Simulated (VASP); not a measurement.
## LiF: single point with PBE

Crystal: LiF.

```
Li F
1.0
     1.47986   -2.56639    0.00000
     1.47986    2.56639    0.00000
     0.00000    0.00000    7.35565
Li F
3 3
Direct
  0.00000 0.50000 0.33337
  0.50000 0.00000 0.66663
  0.50000 0.50000 0.00000
  0.50000 0.00000 0.16665
  0.00000 0.50000 0.83335
  0.00000 0.00000 0.50000
```

The cell was generated, and may not be a known phase.

```json
{
  "Program": "VASP 6.6.1",
  "Task": "single point",
  "Functional": "PBE",
  "Potentials or basis": "VASP PAW PBE potentials, release 64 (Li_sv, F)",
  "Cutoff": "520 eV",
  "k mesh": "6 × 6 × 4",
  "Occupations": "gaussian, width 0.1 eV",
  "Spin": "no spin polarisation",
  "Dipole correction": "no",
  "Further INCAR settings": "ALGO = Normal; EDIFF = 1e-07; NBANDS = 24"
}
```

* Band gap on the k mesh: 7.77 eV (least direct gap 7.80 eV)

Levels at points of the mesh, in eV from the valence-band top:
```
           k point  band 11  band 12  band 13  band 14  band 15  band 16  band 17  band 18  band 19  band 20
(0.00, 0.00, 0.00)    -0.37    -0.29    -0.15    -0.08    -0.03     7.77     9.75     9.76    15.42    15.44
(0.50, 0.00, 0.00)    -0.92    -0.90    -0.73    -0.49    -0.34    10.70    10.97    12.92    14.09    14.69
(0.50, 0.50, 0.00)    -1.09    -0.81    -0.78    -0.43    -0.23    10.19    12.08    12.50    13.92    14.38
(0.00, 0.00, 0.50)    -0.54    -0.36    -0.20    -0.08     0.00     8.47     8.50    10.34    14.54    18.08
(0.50, 0.00, 0.50)    -1.03    -0.72    -0.66    -0.47    -0.33    10.64    10.98    13.00    14.18    14.29
(0.50, 0.50, 0.50)    -1.07    -0.68    -0.59    -0.50    -0.38    10.20    12.06    12.53    13.78    14.56
```

Run time: 51 s on 1 thread of Intel(R) Xeon(R) Platinum 8259CL CPU @ 2.50GHz (Skylake/Cascade Lake), with other jobs on the host, peak memory 0.19 GiB.

 A k mesh can miss the band edges.
